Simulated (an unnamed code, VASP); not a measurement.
One calculation of Ir, two programs

File INCAR:

```
SYSTEM = Ir
PREC     = Accurate       ! precision mode
ENCUT    = 520            ! plane-wave cutoff, eV
EDIFF    = 1E-6           ! SCF threshold, eV
ISMEAR   = 0              ! smearing method
SIGMA    = 0.15           ! smearing width, eV
LREAL    = .FALSE.        ! projectors in reciprocal space
LASPH    = .TRUE.         ! aspherical terms in the spheres
NELM     = 100            ! most SCF steps
ALGO     = Fast           ! electronic algorithm
ISIF     = 2              ! what is computed and relaxed
LWAVE    = .FALSE.        ! write WAVECAR
LCHARG   = .FALSE.        ! write CHGCAR
NBANDS   = 16             ! bands
```

The input KPOINTS:

```
Automatic mesh
0
G
  16 16 12
  0 0 0
```

The input POSCAR:

```
Ir
1.0
    0.0000000000     -1.9054060557     -1.9054060557
    0.0000000000      1.9054060557     -1.9054060557
    3.8108121114      0.0000000000      0.0000000000
Ir
2
Direct
    0.5000000000      0.5000000000      0.4943843991
    0.0000000000      0.0000000000      0.0056156009
```

Input for the unnamed code:

```yaml
crystal:
  lattice:
    - [0.0, -1.9054060557, -1.9054060557]
    - [0.0, 1.9054060557, -1.9054060557]
    - [3.8108121114, 0.0, 0.0]
  atoms:
    - { symbol: Ir, position: [0.5, 0.5, 0.4943843991] }
    - { symbol: Ir, position: [0.0, 0.0, 0.0056156009] }
basis:
  ecutwfc: 420
kpoints:
  mp_grid: { grid: [16, 16, 12] }
hamiltonian:
  xc: lda
  pseudopotentials: { kind: paw, paw: { folder: soft_1 } }
scf:
  occupations: { method: gaussian, width: 0.15 }
output:
  forces: true
  stress: true
  eigenvalues: true
```

Change from the starting cell: mode 4 frozen in at +0.000 Å and mode 6 at -0.021 Å (largest displacements).

Alike in both runs: task single point; functional LDA; k mesh 16 × 16 × 12; occupations gaussian, width 0.15 eV; no spin polarisation.

```csv
,VASP,unnamed code
version,VASP 6.6.1,unnamed code
potentials or method,"VASP PAW LDA potentials, release 64 (Ir)","scalar-relativistic, plane waves, PAW"
plane-wave cutoff (eV),520,420
valence electrons in the cell,18,34
```

|  | VASP | unnamed code | unnamed code less VASP |
| --- | --- | --- | --- |
| gap on the k mesh at the Fermi level (eV) | none | none | - |
| pressure (GPa) | 3.3 | 0.6 | -2.74 |
| rms of the force components (eV/Å) | 0.342 | 0.329 | -0.0130 |

The unnamed code warns that its potentials were made for another functional, while VASP's fit it. LDA's correlation is that of Perdew and Zunger in VASP and of Perdew and Wang (1992) in the unnamed code. Atom by atom the forces differ by 0.013 eV/Å (rms over components). A gap of «none» marks a metal or a gap that the smearing closes. VASP's potentials hold 18 valence electrons a cell and the unnamed code's 34, so a difference there can come from the potentials and not from the codes.

Neither program's run includes spin-orbit coupling.

Cost of the runs:

|  | unnamed code | VASP |
| --- | --- | --- |
| wall time | 9.1 s | not given |
| run on | 2 threads | 1 core |
| processor | Arm Neoverse N1 | AMD EPYC 9R45 (Zen 5) |
| launch command | `dft run input.yaml --threads 2 --pin off --max-ram 4096MiB --backend cpu --events-out ev --progress --plain --runs-dir out` | `mpirun -np 1 vasp_std > vasp.out` |

Each time is that of a single run on a shared host, so it is rough. A time includes anything else that the run computed. The unnamed code was a development build.
